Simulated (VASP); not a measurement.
# Ti (Fd-3m) in VASP: notebook, part 2 of 2

VASP 6.6.1. The steps go on from the part before.

## (3) Relaxation of cell and atoms, PBEsol, target pressure 10 GPa, at which the enthalpy is minimised

This run uses another cell than the first one, of 22.91 Å³/atom.

Contents of INCAR:

```
  PREC = Accurate
  ENCUT = 500
  EDIFF = 1E-7
  ISMEAR = 1
  SIGMA = 0.1
  LREAL = F
  LASPH = T
  NELM = 120
  ALGO = Normal
  ISIF = 3
  LWAVE = F
  LCHARG = F
  GGA = PS
  IBRION = 2
  NSW = 80
  EDIFFG = -0.01
  PSTRESS = 100.0
  GGA_COMPAT = F
  NELMIN = 4
```

Contents of KPOINTS:

```
Automatic mesh
0
Gamma
  5 5 5
```

Contents of POSCAR:

```
Ti
1.0
    0.0000000000      2.8400000000      2.8400000000
    2.8400000000      0.0000000000      2.8400000000
    2.8400000000      2.8400000000      0.0000000000
Ti
2
Direct
    0.0000000000      0.0000000000      0.0000000000
    0.2500000000      0.2500000000      0.2500000000
```

Potentials or basis: VASP PAW PBE potentials, release 64 (Ti_sv).

Started as:

```
> cat potpaw_PBE.64/Ti_sv/POTCAR > POTCAR
> mpirun -np 1 vasp_std > vasp.out
```

OUTCAR:

```text
PREC = Accurate
   ENCUT = 500
   EDIFF = 1E-7
   ISMEAR = 1
   LREAL = F
   LASPH = T
   NELM = 120
   ISIF = 3
   GGA = PS
   IBRION = 2
   NSW = 80
   EDIFFG = -0.01
   PSTRESS = 100.0
   NELMIN = 4

 ion  position               nearest neighbor table
   1  0.000  0.000  0.000-   2 2.46   2 2.46   2 2.46   2 2.46
   2  0.250  0.250  0.250-   1 2.46   1 2.46   1 2.46   1 2.46

  LATTYP: Found a face centered cubic cell.
 ALAT       =     5.6800000000

  Lattice vectors:

 A1 = (   0.0000000000,   2.8400000000,   2.8400000000)
 A2 = (   2.8400000000,   0.0000000000,   2.8400000000)
 A3 = (   2.8400000000,   2.8400000000,   0.0000000000)

Analysis of symmetry for initial positions (statically):
=====================================================================
 Subroutine PRICEL returns:
 Original cell was already a primitive cell.

 Routine SETGRP: Setting up the symmetry group for a
 face centered cubic supercell.

 Subroutine GETGRP returns: Found 48 space group operations
 (whereof 24 operations were pure point group operations)
 out of a pool of 48 trial point group operations.

The static configuration has the point symmetry T_d .
 The point group associated with its full space group is O_h .

[... 133 lines left out ...]
  volume of cell :       45.81
 maximum number of plane-waves:      1211
 NGX is ok and might be reduce to    30

--------------------------------------- Ionic step        1  -------------------------------------------

 number of electron      24.0000002 magnetization

 Free energy of the ion-electron system (eV)
  ---------------------------------------------------
  ext. energy  EPLUGINS =         0.00000000
  ---------------------------------------------------
  free energy    TOTEN  =       -11.85735928 eV

  energy without entropy =      -11.84371319  energy(sigma->0) =      -11.85281058

------------------------ aborting loop because EDIFF is reached ----------------------------------------

  FORCE on cell =-STRESS in cart. coord.  units (eV):
  Direction    XX          YY          ZZ          XY          YZ          ZX
  --------------------------------------------------------------------------------------
  -------------------------------------------------------------------------------------
  Total       -0.7506113     -0.7506113     -0.7506113      0.0000000     -0.0000000      0.0000000
  in kB      -26.2506867    -26.2506867    -26.2506867      0.0000000     -0.0000000      0.0000000
  external PRESSURE =    -126.2506867 kB  Pullay stress =     100.0000000 kB
[... 215 lines left out ...]
--------------------------------------- Ionic step        7  -------------------------------------------

 number of electron      24.0000006 magnetization

 Free energy of the ion-electron system (eV)
  ---------------------------------------------------
  ext. energy  EPLUGINS =         0.00000000
  ---------------------------------------------------
  free energy    TOTEN  =       -11.70162127 eV

  energy without entropy =      -11.69933089  energy(sigma->0) =      -11.70085781

 E-fermi :   8.2122     XC(G=0): -11.4981

 val. band max:        8.1778749115   @ k =   0.2000   0.0000   0.0000
 cond. band min:       8.2288059244   @ k =   0.2000   0.2000   0.0000
 fundamental gap:      0.0509310129
 Fermi energy:         8.2121951598

 k-point     1 :       0.0000    0.0000    0.0000
  band No.  band energies     occupation
      1     -48.2848      2.00000
      2     -46.9277      2.00000
      3     -24.9066      2.00000
      4     -24.9066      2.00000
      5     -24.9066      2.00000
      6     -23.3849      2.00000
[... 212 lines left out ...]
  energy  without entropy=      -11.6993308909  energy(sigma->0) =      -11.70085781

  enthalpy is  TOTEN    =        -9.6114991744 eV   P V=        2.0901220912

 reached required accuracy - stopping structural energy minimisation
```

CONTCAR:

```text
Ti
   1.00000000000000
     0.0000000000000000    2.5582957385066738    2.5582957385066738
     2.5582957385066738    0.0000000000000000    2.5582957385066738
     2.5582957385066738    2.5582957385066738   -0.0000000000000000
  Ti
     2
Direct
     0.0000000000000000    0.0000000000000000    0.0000000000000000
     0.2500000000000000    0.2500000000000000    0.2500000000000000

  0.00000000E+00  0.00000000E+00  0.00000000E+00
  0.00000000E+00  0.00000000E+00  0.00000000E+00
```

Run time: 64 s. Hardware: 1 thread of Intel Xeon 8481C, shared host; peak memory 0.17 GiB.

Results:

| Property | Result |
| --- | --- |
| Free energy | -11.7016 eV |
| Relaxed volume | 16.74 Å³/atom |
| Relaxed cell | a = 3.618 Å, b = 3.618 Å, c = 3.618 Å, α = 60.00°, β = 60.00°, γ = 60.00° |
| Space group after relaxing (to 0.1 Å) | Fd-3m (No. 227) |
| Energy change on relaxing (the run minimises the enthalpy) | +77.9 meV/atom |
| Ionic steps | 7 |
| Pressure after relaxing | 10.0 GPa |
| Band gap on the k mesh | zero (bands 12 and 13 overlap by 0.58 eV) |

The path:
| step | energy change (eV) | largest force (eV/Å) | pressure (GPa) | volume (Å³) |
| --- | --- | --- | --- | --- |
| 1 | 0.0000 | 0.0000 | -2.63 | 45.81 |
| 2 | 0.0880 | 0.0000 | 5.98 | 34.86 |
| 3 | 0.2676 | 0.0000 | 15.27 | 32.06 |
| 4 | 0.1508 | 0.0000 | 9.74 | 33.57 |
| 5 | 0.1646 | 0.0000 | 10.45 | 33.35 |
| 6 | 0.1501 | 0.0000 | 9.71 | 33.58 |
| 7 | 0.1557 | 0.0000 | 9.99 | 33.49 |

Final structure:
```cif
data_structure
_symmetry_space_group_name_H-M 'P 1'
_symmetry_Int_Tables_number 1
_cell_length_a 3.6180
_cell_length_b 3.6180
_cell_length_c 3.6180
_cell_angle_alpha 60.000
_cell_angle_beta 60.000
_cell_angle_gamma 60.000
_cell_volume 33.49
loop_
_atom_site_label
_atom_site_type_symbol
_atom_site_fract_x
_atom_site_fract_y
_atom_site_fract_z
_atom_site_occupancy
Ti1 Ti 0.00000 0.00000 0.00000 1
Ti2 Ti 0.25000 0.25000 0.25000 1
```

Levels at points of the mesh, in eV from the Fermi level:
```csv
k point,band 10,band 11,band 12,band 13,band 14,band 15
"(0.00, 0.00, 0.00)",-1.19,-1.19,-0.09,-0.09,-0.09,2.38
```

Caveat: the k points lie up to 0.43 Å⁻¹ apart in the final cell, too coarse for converged energies and pressures of a metal; the cell is relaxed towards a set pressure, so the run minimises the enthalpy, not the energy; the volume moved by over 15 % at a fixed basis, so the end points are rough; the PAW data sets were made with another functional, which shifts forces and pressure a little.

## (4) Single point, PBEsol

This run uses another cell than the first one, of 20.83 Å³/atom.

Contents of INCAR:

```
  PREC = Accurate
  ENCUT = 500
  EDIFF = 1E-6
  ISMEAR = 1
  SIGMA = 0.1
  LREAL = F
  LASPH = T
  NELM = 120
  ALGO = Normal
  ISIF = 2
  LWAVE = F
  LCHARG = F
  GGA = PS
  NBANDS = 19
  GGA_COMPAT = F
```

Contents of KPOINTS:

```
regular mesh
0
Gamma
  5 5 5
```

Contents of POSCAR:

```
Ti
1.0
    0.0000000000      2.7513618718      2.7513618718
    2.7513618718      0.0000000000      2.7513618718
    2.7513618718      2.7513618718      0.0000000000
Ti
2
Direct
    0.0000000000      0.0000000000      0.0000000000
    0.2500000000      0.2500000000      0.2500000000
```

Started as:

```
> cat potpaw_PBE.64/Ti_sv/POTCAR > POTCAR
> mpirun -np 1 vasp_std > vasp.out
```

It took 21 s on 1 thread of Intel Xeon 8481C, shared host; peak memory 0.15 GiB.

Results (log left out):

| Quantity | Value |
| --- | --- |
| Free energy | -11.8914 eV |
| Pressure | -0.1 GPa |
| Band gap on the k mesh | zero (bands 12 and 13 overlap by 0.22 eV) |

Levels at points of the mesh, in eV from the Fermi level:
| k point | band 10 | band 11 | band 12 | band 13 | band 14 | band 15 |
| --- | --- | --- | --- | --- | --- | --- |
| (0.00, 0.00, 0.00) | -0.73 | -0.73 | -0.12 | -0.12 | -0.12 | 1.88 |

Caveat: the k points lie up to 0.40 Å⁻¹ apart; the PAW data sets were made with another functional, which shifts forces and pressure a little.

## (5) Overview

| task | cell | gap on the mesh (eV) | pressure (GPa) |
| --- | --- | --- | --- |
| single point | a = 3.670 Å, angles 60.0°, 2 atoms | none | 5.7 |
| relaxation of cell and atoms | relaxed to 10 GPa from a = 4.016 Å, angles 60.0°, 2 atoms | none | 10.0 |
| single point | a = 3.891 Å, angles 60.0°, 2 atoms | none | -0.1 |

Alike in all rows: level PBEsol; potentials or basis VASP PAW PBE potentials, release 64 (Ti_sv); no spin polarisation; k mesh 5 × 5 × 5; cutoff (eV) 500; smearing methfessel-paxton 0.1 eV.

Caveats: all runs use coarse meshes; the PAW data sets were made with another functional, which shifts forces and pressure a little; the cell is relaxed towards a set pressure, so the run minimises the enthalpy, not the energy (at least some runs); the volume moved by over 15 % at a fixed basis, so the end points are rough (at least some runs).

Total energies depend on the potentials used, so only differences within one code and one set of settings carry meaning.

The gap in the log of VASP goes by the Fermi energy; the results here count the filled bands.